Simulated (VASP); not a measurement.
A run of VASP 6.6.1 is set up as follows.

INCAR

```
SYSTEM = Si2Ni
PREC = Accurate ; ENCUT = 600
EDIFF = 1E-6 ; ISMEAR = -1
SIGMA = 0.1 ; LREAL = .FALSE.
LASPH = .TRUE. ; NELM = 200
ALGO = Normal ; ISIF = 2
LWAVE = .FALSE. ; LCHARG = .FALSE.
ISPIN = 2 ; MAGMOM = 0 0 1
LORBIT = 11 ; LMAXMIX = 4
GGA = PE ; NBANDS = 20
GGA_COMPAT = .FALSE.
```

Contents of KPOINTS:

```
Automatic mesh
0
G
  6 6 6
  0 0 0
```

File POSCAR:

```
Si2Ni
1.0
    0.0000000000      2.7030000000      2.7030000000
    2.7030000000      0.0000000000      2.7030000000
    2.7030000000      2.7030000000      0.0000000000
Si Ni
2 1
Direct
    0.2500000000      0.2500000000      0.2500000000
    0.7500000000      0.7500000000      0.7500000000
    0.0000000000      0.0000000000      0.0000000000
```

Potentials or basis: VASP PAW PBE potentials, release 64 (Si, Ni).

Run with:

```console
$ cat potpaw_PBE.64/Si/POTCAR potpaw_PBE.64/Ni/POTCAR > POTCAR
$ mpirun -np 1 vasp_std > vasp.out
```

Q: Predict the pressure.

A: 3.7 GPa.

Q: What does it give for the band gap on the k mesh?

A: Zero (filled and empty bands overlap).

Caveat: the cell stands under pressure; the moments typed at the start vanished in this run.

The PBE single point behind this (3 atoms in its input) took 24 s of wall time on one MPI rank of Intel Xeon (Emerald Rapids). The host was shared with other jobs, which can slow a run.
